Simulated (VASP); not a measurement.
# PbO (Pm-3m) in VASP: a series of runs

The runs below take PbO through single point, with r2SCAN, PBE.

Everything below comes from runs of VASP 6.6.1. Logs are shortened: lines on timing, memory, paths and dates and some standing lists are left out, and cuts for length are marked.

## Step 1: The cell of the first run

Symmetry: Pm-3m, No. 221, cubic system. The conventional cell has a = 3.179 Å, b = 3.179 Å, c = 3.179 Å, α = 90.00°, β = 90.00°, γ = 90.00°. Pb (site symmetry m-3m) has 8 O at 2.75 Å and 6 Pb at 3.18 Å within 3.6 Å. O (site symmetry m-3m) has 8 Pb at 2.75 Å and 6 O at 3.18 Å within 3.6 Å.

## Step 2: Single point, r2SCAN

The input, POSCAR:

```
PbO
1.0
    3.1793716484      0.0000000000      0.0000000000
    0.0000000000      3.1793716484      0.0000000000
    0.0000000000      0.0000000000      3.1793716484
Pb O
1 1
Direct
    0.0000000000      0.0000000000      0.0000000000
    0.5000000000      0.5000000000      0.5000000000
```

The input, INCAR.step1:

```
SYSTEM = PbO
ALGO = Normal ; EDIFF = 1E-5
ENCUT = 660 ; GGA = PE
GGA_COMPAT = .False. ; ISMEAR = -1
LASPH = .True. ; LCHARG = .False.
LREAL = .False. ; LWAVE = .True.
NBANDS = 17 ; NELM = 120
PREC = Accurate ; SIGMA = 0.02
```

The input, INCAR.step2:

```
SYSTEM = PbO
ALGO = Normal ; EDIFF = 1E-6
ENCUT = 660 ; GGA_COMPAT = .False.
ISIF = 2 ; ISMEAR = -1
ISTART = 1 ; LASPH = .True.
LCHARG = .False. ; LMIXTAU = .True.
LREAL = .False. ; LWAVE = .False.
METAGGA = R2SCAN ; NBANDS = 17
NELM = 120 ; PREC = Accurate
SIGMA = 0.02
```

The input, KPOINTS:

```
k-points
0
Gamma
  6 6 6
  0 0 0
```

Potentials or basis: VASP PAW PBE potentials, release 64 (Pb_d, O).

On the command line:

```console
$ cat potpaw_PBE.64/Pb_d/POTCAR potpaw_PBE.64/O/POTCAR > POTCAR
$ cp INCAR.step1 INCAR
$ mpirun -np 1 vasp_std > vasp.out
$ cp INCAR.step2 INCAR
$ mpirun -np 1 vasp_std > vasp.out
```

OUTCAR:

```text
SYSTEM = PbO
   EDIFF = 1E-6
   ENCUT = 660
   ISIF = 2
   ISMEAR = -1
   ISTART = 1
   LASPH = .True.
   LREAL = .False.
   METAGGA = R2SCAN
   NELM = 120
   PREC = Accurate

 ion  position               nearest neighbor table
   1  0.000  0.000  0.000-   2 2.75   2 2.75   2 2.75   2 2.75   2 2.75   2 2.75   2 2.75   2 2.75

   2  0.500  0.500  0.500-   1 2.75   1 2.75   1 2.75   1 2.75   1 2.75   1 2.75   1 2.75   1 2.75

  LATTYP: Found a simple cubic cell.
 ALAT       =     3.1793716484

  Lattice vectors:

 A1 = (   3.1793716484,   0.0000000000,   0.0000000000)
 A2 = (   0.0000000000,   3.1793716484,   0.0000000000)
 A3 = (   0.0000000000,   0.0000000000,   3.1793716484)

Analysis of symmetry for initial positions (statically):
=====================================================================
 Subroutine PRICEL returns:
 Original cell was already a primitive cell.

 Routine SETGRP: Setting up the symmetry group for a
 simple cubic supercell.

 Subroutine GETGRP returns: Found 48 space group operations
 (whereof 48 operations were pure point group operations)
 out of a pool of 48 trial point group operations.

The static configuration has the point symmetry O_h .

Analysis of symmetry for dynamics (positions and initial velocities):
=====================================================================
 Subroutine PRICEL returns:
 Original cell was already a primitive cell.

 Routine SETGRP: Setting up the symmetry group for a
 simple cubic supercell.

 Subroutine GETGRP returns: Found 48 space group operations
 (whereof 48 operations were pure point group operations)
 out of a pool of 48 trial point group operations.

The dynamic configuration has the point symmetry O_h .

 Subroutine INISYM returns: Found 48 space group operations
 (whereof 48 operations are pure point group operations),
 and found     1 'primitive' translations

----------------------------------------------------------------------------------------

                                     Primitive cell

  volume of cell :      32.1384

  direct lattice vectors                    reciprocal lattice vectors
     3.179371648  0.000000000  0.000000000     0.314527558  0.000000000  0.000000000
     0.000000000  3.179371648  0.000000000     0.000000000  0.314527558  0.000000000
     0.000000000  0.000000000  3.179371648     0.000000000  0.000000000  0.314527558

  length of vectors
     3.179371648  3.179371648  3.179371648     0.314527558  0.314527558  0.314527558

  position of ions in fractional coordinates (direct lattice)
     0.000000000  0.000000000  0.000000000
     0.500000000  0.500000000  0.500000000

  ion indices of the primitive-cell ions
   primitive index   ion index
                 1           1
                 2           2

----------------------------------------------------------------------------------------

 KPOINTS: k-points

Automatic generation of k-mesh.
 Grid dimensions read from file:
 generate k-points for:    6    6    6

 Generating k-lattice:

  Cartesian coordinates                     Fractional coordinates (reciprocal lattice)
     0.052421260  0.000000000  0.000000000     0.166666667  0.000000000  0.000000000
     0.000000000  0.052421260  0.000000000     0.000000000  0.166666667  0.000000000
     0.000000000  0.000000000  0.052421260     0.000000000  0.000000000  0.166666667

  Length of vectors
     0.052421260  0.052421260  0.052421260

  Shift w.r.t. Gamma in fractional coordinates (k-lattice)
     0.000000000  0.000000000  0.000000000

 Subroutine IBZKPT returns following result:
 ===========================================

 Found     20 irreducible k-points:

 Following reciprocal coordinates:
            Coordinates               Weight
  0.000000  0.000000  0.000000      1.000000
  0.166667  0.000000  0.000000      6.000000
  0.333333  0.000000  0.000000      6.000000
  0.500000  0.000000  0.000000      3.000000
  0.166667  0.166667  0.000000     12.000000
  0.333333  0.166667  0.000000     24.000000
[... 12 lines left out ...]
  0.500000  0.500000  0.333333      6.000000
  0.500000  0.500000  0.500000      1.000000
   k-points           NKPTS =     20   k-points in BZ     NKDIM =     20   number of bands    NBANDS=     17
   number of dos      NEDOS =    301   number of ions     NIONS =      2
   total plane-waves  NPLWV =  21952
   dimension x,y,z NGX =    28 NGY =   28 NGZ =   28
   dimension x,y,z NGXF=    56 NGYF=   56 NGZF=   56
   ions per type =               1   1
   NGX,Y,Z   is equivalent  to a cutoff of  14.64, 14.64, 14.64 a.u.
   NGXF,Y,Z  is equivalent  to a cutoff of  29.28, 29.28, 29.28 a.u.
 SYSTEM =  PbO
   PREC   = accura    normal or accurate (medium, high low for compatibility)
   ISTART =      1    job   : 0-new  1-cont  2-samecut
   ICHARG =      0    charge: 1-file 2-atom 10-const
   ISPIN  =      1    spin polarized calculation?
   LNONCOLLINEAR =      F non collinear calculations
   LSORBIT =      F    spin-orbit coupling
   LASPH  =      T    aspherical Exc in radial PAW
   ENCUT  =  660.0 eV  48.51 Ry    6.96 a.u.   6.66  6.66  6.66*2*pi/ulx,y,z
   NELM   =    120;   NELMIN=  2; NELMDL=  0     # of ELM steps
   EDIFF  = 0.1E-05   stopping-criterion for ELM
   LREAL  =      F    real-space projection
   EDIFFG = 0.1E-04   stopping-criterion for IOM
   NSW    =      0    number of steps for IOM
   IBRION =     -1    ionic relax: 0-MD 1-quasi-New 2-CG
   NFREE  =      0    steps in history (QN), initial steepest desc. (CG)
   ISIF   =      2    stress and relaxation
   ISYM   =      2    0-nonsym 1-usesym 2-fastsym
   POTIM  = 0.5000    time-step for ionic-motion
   TEBEG  =    0.0;   TEEND  =   0.0 temperature during run
   PSTRESS=    0.0 pullay stress
   NELECT =      20.0000    total number of electrons
   NUPDOWN=      -1.0000    fix difference up-down
   EMIN   =  10.00;   EMAX   =-10.00  energy-range for DOS
   EFERMI =   0.00;   METHOD = LEGACY
   ISMEAR =    -1;   SIGMA  =   0.02  broadening in eV -4-tet -1-fermi 0-gaus
   EFERMI_NEDOS =   21; number of points for ismear=-14 and -15
   IALGO  =     38    algorithm
   IMIX   =      4    mixing-type and parameters
     AMIX     =   0.40;   BMIX     =  1.00
     AMIX_MAG =   1.60;   BMIX_MAG =  1.00
  volume/ion in A,a.u.               =      16.07       108.44
  Fermi-wavevector in a.u.,A,eV,Ry     =   1.397688  2.641247 26.579408  1.953531
  Thomas-Fermi vector in A             =   2.520920
   LORBIT       =      0    0 simple, 1 ext, 2 COOP (PROOUT), +10 PAW based schemes
   METAGGA = R2SCAN    functional components
   LHFCALC =     F    Hartree Fock is set to
   AEXX    =    0.0000 exact exchange contribution
   IVDW    =     0    specifies the selected vdW correction
   LEPSILON=     F    determine dielectric tensor
   LRPA    =     F    only Hartree local field effects (RPA)
 non-spin polarized calculation
  energy-cutoff  :      660.00
  volume of cell :       32.14
 maximum number of plane-waves:      1253
 NGX is ok and might be reduce to    28

 number of electron      19.9999999 magnetization

 Free energy of the ion-electron system (eV)
  ---------------------------------------------------
  ext. energy  EPLUGINS =         0.00000000
  ---------------------------------------------------
  free energy    TOTEN  =       -63.66566651 eV

  energy without entropy =      -63.66566635  energy(sigma->0) =      -63.66566643

 E-fermi :   7.1747     XC(G=0): -11.9496

 val. band max:        6.9477216240   @ k =   0.5000   0.0000   0.0000
 cond. band min:       7.4015978065   @ k =   0.5000   0.0000   0.0000
 fundamental gap:      0.4538761825
 Fermi energy:         7.1746621694

 k-point     1 :       0.0000    0.0000    0.0000
  band No.  band energies     occupation
      1     -11.1980      2.00000
      2     -10.4460      2.00000
      3     -10.4460      2.00000
      4      -9.7323      2.00000
      5      -9.7323      2.00000
      6      -9.7323      2.00000
[... 9 lines left out ...]
     16      25.4434      0.00000
     17      26.9475      0.00000

 k-point     2 :       0.1667    0.0000    0.0000
  band No.  band energies     occupation
      1     -11.0414      2.00000
      2     -10.4373      2.00000
      3     -10.3241      2.00000
      4      -9.7814      2.00000
      5      -9.7814      2.00000
      6      -9.7282      2.00000
[... 9 lines left out ...]
     16      24.8821      0.00000
     17      26.4112      0.00000

 k-point     3 :       0.3333    0.0000    0.0000
  band No.  band energies     occupation
      1     -10.6992      2.00000
      2     -10.4198      2.00000
      3     -10.0861      2.00000
      4      -9.8777      2.00000
      5      -9.8777      2.00000
      6      -9.7200      2.00000
[... 9 lines left out ...]
     16      22.7146      0.00000
     17      26.4310      0.00000

 k-point     4 :       0.5000    0.0000    0.0000
  band No.  band energies     occupation
      1     -10.5035      2.00000
      2     -10.4110      2.00000
      3      -9.9801      2.00000
      4      -9.9249      2.00000
      5      -9.9249      2.00000
      6      -9.7159      2.00000
[... 9 lines left out ...]
     16      25.0137      0.00000
     17      25.1083      0.00000
[... 263 lines left out ...]
      1     -10.7051      2.00000
      2     -10.0992      2.00000
      3     -10.0327      2.00000
      4      -9.8024      2.00000
      5      -9.6592      2.00000
      6      -9.3711      2.00000
[... 9 lines left out ...]
     16      21.8395      0.00000
     17      28.5416      0.00000

 k-point    19 :       0.5000    0.5000    0.3333
  band No.  band energies     occupation
      1     -10.5990      2.00000
      2     -10.0923      2.00000
      3     -10.0923      2.00000
      4      -9.7294      2.00000
      5      -9.5751      2.00000
      6      -9.5035      2.00000
[... 9 lines left out ...]
     16      21.5636      0.00000
     17      27.9369      0.00000

 k-point    20 :       0.5000    0.5000    0.5000
  band No.  band energies     occupation
      1     -10.1578      2.00000
      2     -10.1578      2.00000
      3     -10.1578      2.00000
      4      -9.9335      2.00000
      5      -9.5723      2.00000
      6      -9.5723      2.00000
[... 9 lines left out ...]
     16      21.4007      0.00000
     17      26.9892      0.00000

------------------------ aborting loop because EDIFF is reached ----------------------------------------

  FORCE on cell =-STRESS in cart. coord.  units (eV):
  Direction    XX          YY          ZZ          XY          YZ          ZX
  --------------------------------------------------------------------------------------
  -------------------------------------------------------------------------------------
  Total        0.0220552      0.0220552      0.0220552     -0.0000000     -0.0000000      0.0000000
  in kB        1.0995076      1.0995076      1.0995076     -0.0000000     -0.0000000      0.0000000
  external PRESSURE =       1.0995076 kB  Pullay stress =       0.0000000 kB

 VOLUME and BASIS-vectors are now :
 -----------------------------------------------------------------------------
  energy-cutoff  :      660.00
  volume of cell :       32.14
      direct lattice vectors                 reciprocal lattice vectors
     3.179371648  0.000000000  0.000000000     0.314527558  0.000000000  0.000000000
     0.000000000  3.179371648  0.000000000     0.000000000  0.314527558  0.000000000
     0.000000000  0.000000000  3.179371648     0.000000000  0.000000000  0.314527558

 POSITION                                       TOTAL-FORCE (eV/Angst)
 -----------------------------------------------------------------------------------
      0.00000      0.00000      0.00000         0.000000      0.000000      0.000000
      1.58969      1.58969      1.58969         0.000000      0.000000      0.000000
 -----------------------------------------------------------------------------------
    total drift:                               -0.000000      0.000000      0.000000

  FREE ENERGIE OF THE ION-ELECTRON SYSTEM (eV)
  ---------------------------------------------------
  free  energy   TOTEN  =       -63.6656665121 eV

  energy  without entropy=      -63.6656663500  energy(sigma->0) =      -63.66566643
```

Wall time 2.2 min (1 thread of Intel Xeon (Emerald Rapids), shared host); peak memory 0.17 GiB.

What came out:

- Free energy: -63.6657 eV
- Pressure: 0.1 GPa
- Band gap on the k mesh: 0.45 eV

Caveat: the structure was generated, so it needn't be the stable form of PbO; the PAW data sets were made with another functional, which shifts forces and pressure a little; spin-orbit coupling is left out, which moves the levels of the heavy elements.

## Step 3: Single point, PBE

The input, INCAR:

```
PREC     = Accurate       # precision mode
ENCUT    = 600            # plane-wave cutoff, eV
EDIFF    = 1E-6           # SCF threshold, eV
ISMEAR   = -1             # smearing method
SIGMA    = 0.02           # smearing width, eV
LREAL    = F              # projectors in reciprocal space
LASPH    = T              # aspherical terms in the spheres
NELM     = 120            # most SCF steps
ALGO     = Normal         # electronic algorithm
ISIF     = 2              # what is computed and relaxed
LWAVE    = F              # write WAVECAR
LCHARG   = F              # write CHGCAR
GGA      = PE             # functional
NBANDS   = 17             # bands
GGA_COMPAT= F
```

The input, KPOINTS:

```
regular mesh
0
Gamma
  4 4 4
```

POSCAR is that of step 2.

Potentials or basis: VASP PAW PBE potentials, release 64 (Pb_d, O).

On the command line:

```console
$ cat potpaw_PBE.64/Pb_d/POTCAR potpaw_PBE.64/O/POTCAR > POTCAR
$ mpirun -np 1 vasp_std > vasp.out
```

Run time: 6.3 s. Hardware: 1 thread of Intel Xeon (Emerald Rapids), shared host; peak memory 0.16 GiB.

It converged, with:

```
Free energy            : -9.7328 eV
Pressure               : 2.9 GPa
Band gap on the k mesh : 0.66 eV (least direct gap 0.74 eV)
```

Levels at points of the mesh, in eV from the valence-band top:
```
           k point  band 6  band 7  band 8  band 9  band 10  band 11  band 12  band 13  band 14  band 15
(0.00, 0.00, 0.00)  -15.83   -8.02   -1.48   -1.48    -1.48     9.01     9.01     9.01    10.11    10.11
(0.50, 0.00, 0.00)  -15.81   -8.78   -0.67   -0.67    -0.08     0.66     8.22     8.22    11.36    13.68
(0.50, 0.50, 0.00)  -14.90   -5.57   -4.26   -4.26    -0.67     4.32     4.32    10.19    11.18    16.53
(0.50, 0.50, 0.50)  -15.62   -2.97   -1.93   -1.93    -1.93     1.09     1.09     1.09    13.68    13.68
```

Caveat: the k points lie up to 0.49 Å⁻¹ apart; the structure was generated, so it needn't be the stable form of PbO; spin-orbit coupling is left out, which moves the levels of the heavy elements. A k mesh can miss the band edges.

## Step 4: Single point, PBE, non-collinear spin, zero start, spin-orbit coupling

The input, INCAR:

```
ALGO     = Normal         # electronic algorithm
EDIFF    = 1E-6           # SCF threshold, eV
ENCUT    = 600            # plane-wave cutoff, eV
GGA      = PE             # functional
GGA_COMPAT= False        
ISIF     = 2              # what is computed and relaxed
ISMEAR   = -1             # smearing method
LASPH    = True           # aspherical terms in the spheres
LCHARG   = False          # write CHGCAR
LNONCOLLINEAR= True           # non-collinear magnetism
LORBIT   = 11             # projections on sites
LORBMOM  = True         
LREAL    = False          # projectors in reciprocal space
LSORBIT  = True           # spin-orbit coupling
LWAVE    = False          # write WAVECAR
MAGMOM   = 0 0 0 0 0 0    # initial moments
NBANDS   = 32             # bands
NELM     = 200            # most SCF steps
PREC     = Accurate       # precision mode
SIGMA    = 0.02           # smearing width, eV
```

The input, KPOINTS:

```
k-points
0
Gamma
  6 6 6
```

POSCAR is that of step 3.

On the command line:

```console
$ cat potpaw_PBE.64/Pb_d/POTCAR potpaw_PBE.64/O/POTCAR > POTCAR
$ mpirun -np 1 vasp_ncl > vasp.out
```

Run time: 56 s. Hardware: 1 thread of Intel Xeon 8481C, shared host; peak memory 0.26 GiB.

Results (log left out):

| Item | Value |
| --- | --- |
| Free energy | -10.1011 eV |
| Pressure | 3.1 GPa |
| Net moment | 0.00 μB per cell |
| Valence electrons inside the program's atomic spheres | Pb 11.85; O 4.86 |

Moments on the atoms (μB; x, y, z):
```
Pb  0.00 0.00 0.00
O   0.00 0.00 0.00
```

Caveat: the cell stands under pressure; the structure was generated, so it needn't be the stable form of PbO.

## Step 5: Overview

| level | spin | k mesh | cutoff (eV) | gap on the mesh (eV) | pressure (GPa) |
| --- | --- | --- | --- | --- | --- |
| r2SCAN | off | 6 × 6 × 6 | 660 | 0.45 | 0.1 |
| PBE | off | 4 × 4 × 4 | 600 | 0.66 | 2.9 |
| PBE | non-collinear, zero start, SOC | 6 × 6 × 6 | 600 | - | 3.1 |

Alike in all rows: task single point; potentials or basis VASP PAW PBE potentials, release 64 (Pb_d, O); cell as given; smearing fermi-dirac 0.02 eV.

Caveats: some runs use coarse meshes; the structure was generated, so it needn't be the stable form of PbO; spin-orbit coupling is left out, which moves the levels of the heavy elements (at least some runs); the PAW data sets were made with another functional, which shifts forces and pressure a little (at least some runs); the cell stands under pressure (at least some runs).

Absolute energies hang on the potentials; compare differences alone.
